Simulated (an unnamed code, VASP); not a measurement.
## Li: VASP beside the unnamed code

File INCAR:

```
PREC = Accurate
ENCUT = 750
EDIFF = 1E-7
ISMEAR = 0
SIGMA = 0.1
LREAL = False
LASPH = True
NELM = 120
ALGO = Normal
ISIF = 3
LWAVE = False
LCHARG = False
GGA = PE
IBRION = 2
NSW = 80
EDIFFG = -0.05
GGA_COMPAT = False
NELMIN = 4
```

KPOINTS

```
regular mesh
0
Gamma
  8 8 8
```

File POSCAR:

```
Li
1.0
    0.0000000000      1.9061199242      1.9061199242
    1.9061199242      0.0000000000      1.9061199242
    1.9061199242      1.9061199242      0.0000000000
Li
1
Direct
    0.0000000000      0.0000000000      0.0000000000
```

Input for the unnamed code:

```yaml
crystal:
  lattice:
    - [0.0, 1.9061199242, 1.9061199242]
    - [1.9061199242, 0.0, 1.9061199242]
    - [1.9061199242, 1.9061199242, 0.0]
  atoms:
    - { symbol: Li, position: [0.0, 0.0, 0.0] }
basis:
  ecutwfc: 420
kpoints:
  mp_grid: { grid: [8, 8, 8] }
hamiltonian:
  xc: pbe
scf:
  occupations: { method: gaussian, width: 0.1 }
output:
  forces: true
  stress: true
  eigenvalues: true
relax:
  adjacent_minimum: "off"
  f_tol: 0.05
  max_steps: 60
  cell: { stress_tol: 0.5 }
```

Alike in both runs: task relaxation of cell and atoms; functional PBE; k mesh 8 × 8 × 8; occupations gaussian, width 0.1 eV; no spin polarisation.

```csv
,VASP,unnamed code
version,VASP 6.6.1,unnamed code
potentials or method,"VASP PAW PBE potentials, release 64 (Li_sv), cutoff 750 eV","scalar-relativistic, plane waves, PAW"
valence electrons in the cell,3,3
```

|  | VASP | unnamed code | unnamed code less VASP |
| --- | --- | --- | --- |
| gap on the k mesh at the Fermi level, each at its own relaxed structure (eV) | none | none | - |
| relaxed volume (Å³/atom) | 19.88 | 19.79 | -0.089 |
| relaxed cell length with the largest relative difference (Å) | 3.041 | 3.036 | -0.0045 |

A gap of «none» marks a metal or a gap that the smearing closes.

Noted on VASP's run: the volume moved by over 15 %.

How long it took:

|  | VASP | unnamed code |
| --- | --- | --- |
| wall time | not given | 1.4 s |
| run on | 1 core | 1 thread |
| processor | Intel Xeon 8259CL | Arm Neoverse V2 |
| launch command | `mpirun -np 1 vasp_std > vasp.out` | `dft run input.yaml --threads 1 --pin off --max-ram 2560MiB --backend cpu --events-out ev --progress --plain --runs-dir out` |

Each time is that of a single run on a shared host, so it is rough. The unnamed code's time covers its whole relaxation, of 5 steps. The unnamed code was a development build. These times show the scale of the cost.
